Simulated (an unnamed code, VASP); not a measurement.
# Two plane-wave programs on CdSiN2

```
CELL_PARAMETERS angstrom
3.14427 0.00000 0.00000
0.00000 3.14427 0.00000
0.00000 0.00000 10.51868
ATOMIC_POSITIONS crystal
Cd 0.50000 0.00000 0.86129
Cd 0.00000 0.50000 0.13871
N 0.50000 0.50000 0.00000
N 0.00000 0.00000 0.32417
N 0.50000 0.50000 0.50000
N 0.00000 0.00000 0.67583
Si 0.50000 0.00000 0.39565
Si 0.00000 0.50000 0.60435
```

Alike in both runs: task single point; functional PBE; k mesh 6 × 6 × 2; occupations fermi-dirac, width 0.02 eV; no spin polarisation.

|  | VASP | unnamed code |
| --- | --- | --- |
| version | VASP 6.6.1 | unnamed code |
| potentials or method | VASP PAW PBE potentials, release 64 (Cd_sv_GW, N, Si) | plane waves, PAW |
| plane-wave cutoff (eV) | 700 | 420 |
| valence electrons in the cell | 68 | 68 |

```tsv
	VASP	unnamed code	unnamed code less VASP
pressure (GPa)	-4.5	-4.3	+0.16
rms of the force components (eV/Å)	0.062	0.064	+0.0025
```

The functional is the same, so the differences come from potentials, cutoffs and numerics.

Run times:

|  | VASP | unnamed code |
| --- | --- | --- |
| wall time | not given | 3.9 s |
| run on | 1 core | 2 threads |
| processor | AMD EPYC 9R45 (Zen 5) | Arm Neoverse V2 |
| launch command | `mpirun -np 1 vasp_std > vasp.out` | `dft run input.yaml --threads 2 --pin off --max-ram 3686MiB --backend cpu --events-out ev --progress --plain --runs-dir out` |

Each time is that of a single run on a shared host, so it is rough. A run may also have computed things that aren't shown. The unnamed code was a development build. These times show the scale of the cost.
